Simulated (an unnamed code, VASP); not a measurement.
# Two plane-wave programs on AgCl

```
Ag Cl
1.0
     0.00000    3.02967    3.02967
     3.02967    0.00000    3.02967
     3.02967    3.02967    0.00000
Ag Cl
1 1
Direct
  0.00000 0.00000 0.00000
  0.25000 0.25000 0.25000
```

Alike in both runs: task single point; functional r2SCAN; k mesh 8 × 8 × 8; occupations gaussian, width 0.02 eV; no spin polarisation.

|  | VASP | unnamed code |
| --- | --- | --- |
| version | VASP 6.6.1 | unnamed code |
| potentials or method | VASP PAW PBE potentials, release 64 (Ag, Cl) | scalar-relativistic, plane waves, PAW |
| plane-wave cutoff (eV) | 520 | 500 |
| valence electrons in the cell | 18 | 26 |

VASP gave:

```
gap on the k mesh at the Fermi level (eV) : 1.64
least direct gap on the mesh (eV)         : 1.64
pressure (GPa)                            : -1.2
```

Which values does the unnamed code return?

gap on the k mesh at the Fermi level (eV): 1.69; least direct gap on the mesh (eV): 1.69; pressure (GPa): -1.2.

VASP's potentials were made for PBE, not for r2SCAN. With one functional, cell and mesh, what is left measures potentials, basis and numerics. VASP's potentials hold 18 valence electrons a cell and the unnamed code's 26, so a difference there can come from the potentials and not from the codes.

How long it took:

|  | VASP | unnamed code |
| --- | --- | --- |
| wall time | not given | 31 s |
| run on | 1 core | 1 thread |
| processor | Intel Xeon Platinum 8488C (Sapphire Rapids) | Arm Neoverse V2 |
| launch command | `mpirun -np 1 vasp_std > vasp.out` | `dft run input.yaml --threads 1 --pin off --max-ram 2048MiB --backend cpu --events-out ev --progress --plain --runs-dir out` |

Each time is that of a single run on a host shared with other jobs, which can slow it. A time includes anything else that the run computed. The unnamed code was a development build.
